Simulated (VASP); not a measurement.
# C (R-3m) in VASP: further runs

C is run at these levels: PBE; tasks: single point.

Program: VASP 6.6.1. These are calculated values, not measurements. Logs are shortened: lines on timing, memory, paths and dates and some standing lists are left out, and cuts for length are marked.

### Step 1. The cell of the first run

It takes space group R-3m (No. 166, trigonal). Conventional cell: a = 2.444 Å, b = 2.444 Å, c = 31.930 Å, α = 90.00°, β = 90.00°, γ = 120.00°. C (site symmetry 3m) has 4 C at 1.51 to 1.59 Å within 2.0 Å. Within 2.0 Å of C (site symmetry 3m) lie 4 C at 1.51 to 1.59 Å. Within 2.0 Å of C (site symmetry 3m) lie 4 C at 1.51 to 1.59 Å. C (site symmetry 3m) has 4 C at 1.51 to 1.61 Å within 2.0 Å. Within 2.0 Å of C (site symmetry 3m) lie 4 C at 1.51 to 1.61 Å.

### Step 2. Single point, PBE

The input, INCAR:

```
PREC = Accurate
ENCUT = 520
EDIFF = 1E-6
ISMEAR = 0
SIGMA = 0.05
LREAL = F
LASPH = T
NELM = 60
ALGO = Normal
ISIF = 2
LWAVE = F
LCHARG = F
GGA = PE
NBANDS = 31
```

The input, KPOINTS:

```
Automatic mesh
0
Gamma
  12 12 12
```

The input, POSCAR:

```
C
1.0
    1.2220000000      0.7055220289     10.6434666667
   -1.2220000000      0.7055220289     10.6434666667
    0.0000000000     -1.4110440579     10.6434666667
C
10
Direct
    0.0248257000      0.0248257000      0.0248257000
    0.9751743000      0.9751743000      0.9751743000
    0.1086810650      0.1086810650      0.1086810650
    0.8913189350      0.8913189350      0.8913189350
    0.1583663742      0.1583663742      0.1583663742
    0.8416336258      0.8416336258      0.8416336258
    0.3748589682      0.3748589682      0.3748589682
    0.6251410318      0.6251410318      0.6251410318
    0.4253192967      0.4253192967      0.4253192967
    0.5746807033      0.5746807033      0.5746807033
```

Potentials or basis: VASP PAW PBE potentials, release 64 (C).

Command:

```bash
$ cat potpaw_PBE.64/C/POTCAR > POTCAR
$ mpirun -np 1 vasp_std > vasp.out
```

OUTCAR:

```text
PREC = Accurate
   ENCUT = 520
   EDIFF = 1E-6
   ISMEAR = 0
   LREAL = F
   LASPH = T
   NELM = 60
   ISIF = 2
   GGA = PE

 ion  position               nearest neighbor table
   1  0.025  0.025  0.025-   7 1.51   7 1.51   7 1.51   2 1.59
   2  0.975  0.975  0.975-   8 1.51   8 1.51   8 1.51   1 1.59
   3  0.109  0.109  0.109-   9 1.51   9 1.51   9 1.51   5 1.59
   4  0.891  0.891  0.891-  10 1.51  10 1.51  10 1.51   6 1.59
   5  0.158  0.158  0.158-   6 1.51   6 1.51   6 1.51   3 1.59
   6  0.842  0.842  0.842-   5 1.51   5 1.51   5 1.51   4 1.59
   7  0.375  0.375  0.375-   1 1.51   1 1.51   1 1.51   9 1.61
   8  0.625  0.625  0.625-   2 1.51   2 1.51   2 1.51  10 1.61
   9  0.425  0.425  0.425-   3 1.51   3 1.51   3 1.51   7 1.61
  10  0.575  0.575  0.575-   4 1.51   4 1.51   4 1.51   8 1.61

  LATTYP: Found a trigonal (rhomboedric) cell.
 ALAT       =    10.7365929428
 COS(alpha) =     0.9740916693

  Lattice vectors:

 A1 = (   1.2220000000,   0.7055220289,  10.6434666667)
 A2 = (  -1.2220000000,   0.7055220289,  10.6434666667)
 A3 = (   0.0000000000,  -1.4110440579,  10.6434666667)

Analysis of symmetry for initial positions (statically):
=====================================================================
 Subroutine PRICEL returns:
 Original cell was already a primitive cell.

 Routine SETGRP: Setting up the symmetry group for a
 trigonal (rhombohedral) supercell.

 Subroutine GETGRP returns: Found 12 space group operations
 (whereof 12 operations were pure point group operations)
 out of a pool of 12 trial point group operations.

The static configuration has the point symmetry D_3d.

Analysis of symmetry for dynamics (positions and initial velocities):
=====================================================================
 Subroutine PRICEL returns:
 Original cell was already a primitive cell.

 Routine SETGRP: Setting up the symmetry group for a
 trigonal (rhombohedral) supercell.

 Subroutine GETGRP returns: Found 12 space group operations
 (whereof 12 operations were pure point group operations)
 out of a pool of 12 trial point group operations.

The dynamic configuration has the point symmetry D_3d.

 Subroutine INISYM returns: Found 12 space group operations
 (whereof 12 operations are pure point group operations),
 and found     1 'primitive' translations

[... 116 lines left out ...]
   ISIF   =      2    stress and relaxation
   ISYM   =      2    0-nonsym 1-usesym 2-fastsym
   POTIM  = 0.5000    time-step for ionic-motion
   TEBEG  =    0.0;   TEEND  =   0.0 temperature during run
   PSTRESS=    0.0 pullay stress
   NELECT =      40.0000    total number of electrons
   NUPDOWN=      -1.0000    fix difference up-down
   EMIN   =  10.00;   EMAX   =-10.00  energy-range for DOS
   EFERMI =   0.00;   METHOD = LEGACY
   ISMEAR =     0;   SIGMA  =   0.05  broadening in eV -4-tet -1-fermi 0-gaus
   EFERMI_NEDOS =   21; number of points for ismear=-14 and -15
   IALGO  =     38    algorithm
   IMIX   =      4    mixing-type and parameters
     AMIX     =   0.40;   BMIX     =  1.00
     AMIX_MAG =   1.60;   BMIX_MAG =  1.00
  volume/ion in A,a.u.               =       5.51        37.15
  Fermi-wavevector in a.u.,A,eV,Ry     =   1.471712  2.781132 29.469345  2.165936
  Thomas-Fermi vector in A             =   2.586814
   LORBIT       =      0    0 simple, 1 ext, 2 COOP (PROOUT), +10 PAW based schemes
   GGA     = PE    functional components
   LHFCALC =     F    Hartree Fock is set to
   AEXX    =    0.0000 exact exchange contribution
   IVDW    =     0    specifies the selected vdW correction
   LEPSILON=     F    determine dielectric tensor
   LRPA    =     F    only Hartree local field effects (RPA)
 non-spin polarized calculation
 Gauss-broadening in eV      SIGMA  =   0.05
  energy-cutoff  :      520.00
  volume of cell :       55.06
 maximum number of plane-waves:      1514
   NGX = 39   NGY = 39   NGZ = 39

 number of electron      40.0000000 magnetization

 Free energy of the ion-electron system (eV)
  ---------------------------------------------------
  ext. energy  EPLUGINS =         0.00000000
  ---------------------------------------------------
  free energy    TOTEN  =       -90.28787636 eV

  energy without entropy =      -90.28787636  energy(sigma->0) =      -90.28787636

 E-fermi :  10.5111     XC(G=0): -13.4011

 val. band max:       10.2937118770   @ k =   0.0000   0.0000   0.0000
 cond. band min:      14.3841920117   @ k =   0.0000   0.0000   0.0000
 fundamental gap:      4.0904801347
 Fermi energy:        10.5111049401

 k-point     1 :       0.0000    0.0000    0.0000
  band No.  band energies     occupation
      1     -11.7470      2.00000
      2     -10.7655      2.00000
      3     -10.6836      2.00000
      4      -7.8688      2.00000
      5      -7.8537      2.00000
      6      -1.8815      2.00000
[... 805 lines left out ...]
     30      20.9806      0.00000
     31      21.3756      0.00000

 [... further k-points ...]

------------------------ aborting loop because EDIFF is reached ----------------------------------------

  FORCE on cell =-STRESS in cart. coord.  units (eV):
  Direction    XX          YY          ZZ          XY          YZ          ZX
  --------------------------------------------------------------------------------------
  -------------------------------------------------------------------------------------
  Total       14.4478759     14.4478759     -9.7529782      0.0000000      0.0000000     -0.0000000
  in kB      420.4345956    420.4345955   -283.8126168      0.0000000      0.0000000     -0.0000000
  external PRESSURE =     185.6855248 kB  Pullay stress =       0.0000000 kB

 VOLUME and BASIS-vectors are now :
 -----------------------------------------------------------------------------
  energy-cutoff  :      520.00
  volume of cell :       55.06
      direct lattice vectors                 reciprocal lattice vectors
     1.222000000  0.705522029 10.643466667     0.409165303  0.236231698  0.031318117
    -1.222000000  0.705522029 10.643466667    -0.409165303  0.236231698  0.031318117
     0.000000000 -1.411044058 10.643466667     0.000000000 -0.472463395  0.031318117

 POSITION                                       TOTAL-FORCE (eV/Angst)
 -----------------------------------------------------------------------------------
      0.00000     -0.00000      0.79269         0.000000      0.000000     -0.051522
      0.00000     -0.00000     31.13771         0.000000     -0.000000      0.051522
      0.00000     -0.00000      3.47023         0.000000     -0.000000      0.044680
      0.00000     -0.00000     28.46017         0.000000      0.000000     -0.044680
      0.00000     -0.00000      5.05670         0.000000      0.000000     -0.143738
      0.00000     -0.00000     26.87370         0.000000     -0.000000      0.143738
      0.00000     -0.00000     11.96940         0.000000     -0.000000      0.124193
      0.00000     -0.00000     19.96100         0.000000      0.000000     -0.124193
      0.00000     -0.00000     13.58062         0.000000      0.000000     -0.128727
      0.00000     -0.00000     18.34978         0.000000     -0.000000      0.128727
 -----------------------------------------------------------------------------------
    total drift:                               -0.000000     -0.000000      0.000000

  FREE ENERGIE OF THE ION-ELECTRON SYSTEM (eV)
  ---------------------------------------------------
  free  energy   TOTEN  =       -90.2878763644 eV

  energy  without entropy=      -90.2878763644  energy(sigma->0) =      -90.28787636
```

OSZICAR:

```text
N       E                     dE             d eps       ncg     rms          rms(c)
DAV:   1     0.930346257316E+02    0.93035E+02   -0.21462E+04 11718   0.126E+03
DAV:   2    -0.870380546143E+02   -0.18007E+03   -0.17110E+03 14962   0.244E+02
DAV:   3    -0.937998262445E+02   -0.67618E+01   -0.67234E+01 15511   0.434E+01
DAV:   4    -0.938609098184E+02   -0.61084E-01   -0.60982E-01 16047   0.436E+00
DAV:   5    -0.938616878877E+02   -0.77807E-03   -0.77777E-03 15530   0.450E-01    0.130E+01
DAV:   6    -0.911762148530E+02    0.26855E+01   -0.17874E+00 13818   0.679E+00    0.774E+00
DAV:   7    -0.902840776765E+02    0.89214E+00   -0.22359E+00 13785   0.782E+00    0.169E+00
DAV:   8    -0.902875988078E+02   -0.35211E-02   -0.67484E-02 14652   0.135E+00    0.100E-01
DAV:   9    -0.902877762362E+02   -0.17743E-03   -0.81322E-04 16056   0.176E-01    0.447E-02
DAV:  10    -0.902878596444E+02   -0.83408E-04   -0.85536E-05 14339   0.563E-02    0.162E-02
DAV:  11    -0.902878756793E+02   -0.16035E-04   -0.12013E-05 14559   0.226E-02    0.302E-03
DAV:  12    -0.902878763644E+02   -0.68505E-06   -0.61985E-07 10504   0.499E-03
   1 F= -.90287876E+02 E0= -.90287876E+02  d E =-.261329E-12
```

Run time: 38 min. Hardware: 1 thread of Intel Xeon 6975P-C (Granite Rapids), shared host; peak memory 0.96 GiB.

What came out:

```yaml
Free_energy: -90.2879 eV
Pressure: 18.6 GPa
Largest_force: 0.144 eV/Å
Band_gap_on_the_k_mesh: 4.09 eV
```

Forces in eV/Å, atoms in the order of the input:
```
C    0.000  0.000 -0.052
C    0.000  0.000  0.052
C    0.000  0.000  0.045
C    0.000  0.000 -0.045
C    0.000  0.000 -0.144
C    0.000  0.000  0.144
C    0.000  0.000  0.124
C    0.000  0.000 -0.124
C    0.000  0.000 -0.129
C    0.000  0.000  0.129
```

Stress tensor (GPa, compression positive):
```
 42.04   0.00   0.00
  0.00  42.04   0.00
  0.00   0.00 -28.38
```

Caveat: the stress differs along the axes, from -28 to 42 GPa. Expect the measured gap to be larger: semilocal functionals such as PBE lack the derivative discontinuity.

### Step 3. Single point, PBE

This run uses another cell than the first one, of 6.25 Å³/atom.

The input, INCAR:

```
SYSTEM = C
PREC = Accurate
ENCUT = 800
EDIFF = 1E-6
ISMEAR = 0
SIGMA = 0.05
LREAL = .FALSE.
LASPH = .TRUE.
NELM = 120
ALGO = Normal
ISIF = 2
LWAVE = .FALSE.
LCHARG = .TRUE.
GGA = PE
LVHAR = .TRUE.
NBANDS = 31
GGA_COMPAT = .FALSE.
KPAR = 8
```

The input, KPOINTS:

```
regular mesh
0
G
  12 12 12
  0 0 0
```

POSCAR: that of step 2 with these lines changed.

```diff
@@ -2,5 +2,5 @@
 1.0
-    1.2220000000      0.7055220289     10.6434666667
-   -1.2220000000      0.7055220289     10.6434666667
-    0.0000000000     -1.4110440579     10.6434666667
+    1.2850000000      0.7418950959     10.9199333333
+   -1.2850000000      0.7418950959     10.9199333333
+    0.0000000000     -1.4837901918     10.9199333333
 C
```

Potentials or basis: VASP PAW PBE potentials, release 64 (C).

Command:

```bash
$ cat potpaw_PBE.64/C/POTCAR > POTCAR
$ mpirun -np 8 vasp_std > vasp.out
```

Run time: 22 min. Hardware: 8 MPI ranks of Intel Xeon 6975P-C (Granite Rapids), shared host; peak memory 2.1 GiB.

The run converged. Its results:

| Quantity | Value |
| --- | --- |
| Free energy | -90.1934 eV |
| Pressure | -33.1 GPa |
| Largest force | 0.199 eV/Å |
| Band gap on the k mesh | 4.36 eV (least direct gap 4.50 eV) |

Forces on the atoms (eV/Å):
```
C    0.000  0.000  0.186
C    0.000  0.000 -0.186
C    0.000  0.000 -0.193
C    0.000  0.000  0.193
C    0.000  0.000  0.124
C    0.000  0.000 -0.124
C    0.000  0.000 -0.199
C    0.000  0.000  0.199
C    0.000  0.000  0.194
C    0.000  0.000 -0.194
```

Stress tensor (GPa, compression positive):
```
-23.20   0.00   0.00
  0.00 -23.20   0.00
  0.00   0.00 -52.91
```

Levels at points of the mesh, in eV from the valence-band top:
```tsv
k point	band 17	band 18	band 19	band 20	band 21	band 22	band 23	band 24
(0.00, 0.00, 0.00)	-1.03	-0.16	0.00	0.00	4.50	5.45	5.45	6.65
(0.50, 0.00, 0.00)	-4.01	-3.96	-3.26	-2.80	4.96	4.98	5.44	5.52
(0.50, 0.50, 0.00)	-3.86	-3.77	-3.17	-3.16	4.77	4.79	5.54	5.59
(0.50, 0.50, 0.50)	-0.36	-0.36	-0.32	-0.32	5.70	5.72	5.84	5.84
```

Caveat: the stress differs along the axes, from -53 to -23 GPa.
